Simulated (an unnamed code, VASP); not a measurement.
Two plane-wave programs on SiSn2Ge3

File INCAR:

```
SYSTEM = SiSn2Ge3
PREC = Accurate
ENCUT = 600
EDIFF = 1E-6
ISMEAR = 0
SIGMA = 0.1
LREAL = .FALSE.
LASPH = .TRUE.
NELM = 60
ALGO = Normal
ISIF = 3
LWAVE = .FALSE.
LCHARG = .FALSE.
GGA = PE
IBRION = 2
NSW = 90
EDIFFG = -0.04
```

File KPOINTS:

```
Automatic mesh
0
G
  3 3 6
  0 0 0
```

The input POSCAR:

```
SiSn2Ge3
1.0
    6.5537738900      0.0000000000      0.0000000000
   -3.2768869400      5.6757346800      0.0000000000
    0.0000000000      0.0000000000      3.4733470200
Si Sn Ge
1 2 3
Direct
    0.0000000000      0.0000000000      0.0000000000
    0.6666666700      0.3333333300      0.0000000000
    0.3333333300      0.6666666700      0.0000000000
    0.0000000000      0.5000000000      0.5000000000
    0.5000000000      0.0000000000      0.5000000000
    0.5000000000      0.5000000000      0.5000000000
```

Input for the unnamed code:

```yaml
crystal:
  lattice:
    - [6.55377389, 0.0, 0.0]
    - [-3.27688694, 5.67573468, 0.0]
    - [0.0, 0.0, 3.47334702]
  atoms:
    - { symbol: Si, position: [0.0, 0.0, 0.0] }
    - { symbol: Sn, position: [0.66666667, 0.33333333, 0.0] }
    - { symbol: Sn, position: [0.33333333, 0.66666667, 0.0] }
    - { symbol: Ge, position: [0.0, 0.5, 0.5] }
    - { symbol: Ge, position: [0.5, 0.0, 0.5] }
    - { symbol: Ge, position: [0.5, 0.5, 0.5] }
basis:
  ecutwfc: 420
kpoints:
  mp_grid: { grid: [3, 3, 6] }
hamiltonian:
  xc: pbe
scf:
  occupations: { method: gaussian, width: 0.1 }
  lower_state_search: "off"
output:
  forces: true
  stress: true
  eigenvalues: true
relax:
  adjacent_minimum: "off"
  f_tol: 0.04
  max_steps: 70
  cell: { stress_tol: 0.4 }
```

Change from the starting cell: species swapped into the YbB2Ru3 type (P6/mmm, No. 191).

Alike in both runs: task relaxation of cell and atoms; functional PBE; k mesh 3 × 3 × 6; occupations gaussian, width 0.1 eV; no spin polarisation.

|  | VASP | unnamed code |
| --- | --- | --- |
| version | VASP 6.6.1 | unnamed code |
| potentials or method | VASP PAW PBE potentials, release 64 (Si, Sn_d, Ge_d) | scalar-relativistic, plane waves, PAW |
| plane-wave cutoff (eV) | 600 | 420 |
| valence electrons in the cell | 74 | 74 |

|  | VASP | unnamed code | unnamed code less VASP |
| --- | --- | --- | --- |
| gap on the k mesh at the Fermi level, each at its own relaxed structure (eV) | none | none | - |
| relaxed volume (Å³/atom) | 23.46 | 23.42 | -0.038 |
| relaxed length of the cell vector where the two differ most in proportion (Å) | 5.205 | 5.224 | +0.0195 |

A gap of «none» marks a metal or a gap that the smearing closes.

The k mesh is coarse, so the values compare programs but aren't converged.

How long it took:

- unnamed code: 209 s of wall time on 1 thread of an Intel Xeon at 2.5 GHz (Skylake/Cascade Lake), started by `dft run input.yaml --threads 1 --pin off --max-ram 2560MiB --backend cpu --events-out ev --progress --plain --runs-dir out`.

Each time is that of a single run on a host shared with other jobs, which can slow it. The unnamed code's time covers its whole relaxation, of 19 steps. The unnamed code was a development build. These times show the scale of the cost.
